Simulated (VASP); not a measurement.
Input of a VASP 6.6.1 run:

The input INCAR:

```
ALGO = Normal
EDIFF = 1E-6
ENCUT = 600
GGA = PE
GGA_COMPAT = F
ISIF = 2
ISMEAR = 0
LASPH = T
LCHARG = F
LREAL = F
LWAVE = F
NBANDS = 48
NELM = 120
PREC = Accurate
SIGMA = 0.15
```

The input KPOINTS:

```
k-points
0
Gamma
  2 2 4
```

POSCAR

```
Sc2Ga3N3
1.0
    6.1207154501      0.0000000026      0.0000000000
   -3.0603577273      5.3006950678      0.0000000000
    0.0000000000      0.0000000000      3.2365922526
Sc Ga N
2 3 3
Direct
    0.3333333333      0.6666666667      0.0000000000
    0.6666666667      0.3333333333      0.0000000000
    0.2417479746      0.0000000000      0.5000000000
    0.7582520254      0.7582520254      0.5000000000
    0.0000000000      0.2417479746      0.5000000000
    0.7178302785      0.0000000000      0.0000000000
    0.2821697215      0.2821697215      0.0000000000
    0.0000000000      0.7178302785      0.0000000000
```

Potentials or basis: VASP PAW PBE potentials, release 64 (Sc_sv, Ga_d, N).

Command:

```console
$ cat potpaw_PBE.64/Sc_sv/POTCAR potpaw_PBE.64/Ga_d/POTCAR potpaw_PBE.64/N/POTCAR > POTCAR
$ mpirun -np 1 vasp_std > vasp.out
```

(1) Estimate the band gap on the k mesh.

(2) Predict the pressure.

(3) Estimate the largest force.

Answers

(1) zero (filled and empty bands touch).

(2) 0.5 GPa.

(3) 0.012 eV/Å.

Caveat: the k points lie up to 0.59 Å⁻¹ apart.

Timing: the PBE single point behind this (8 atoms in its input) needed 44 s of wall time on one MPI rank of Intel Xeon 8481C. The host was shared, so the time is rough.
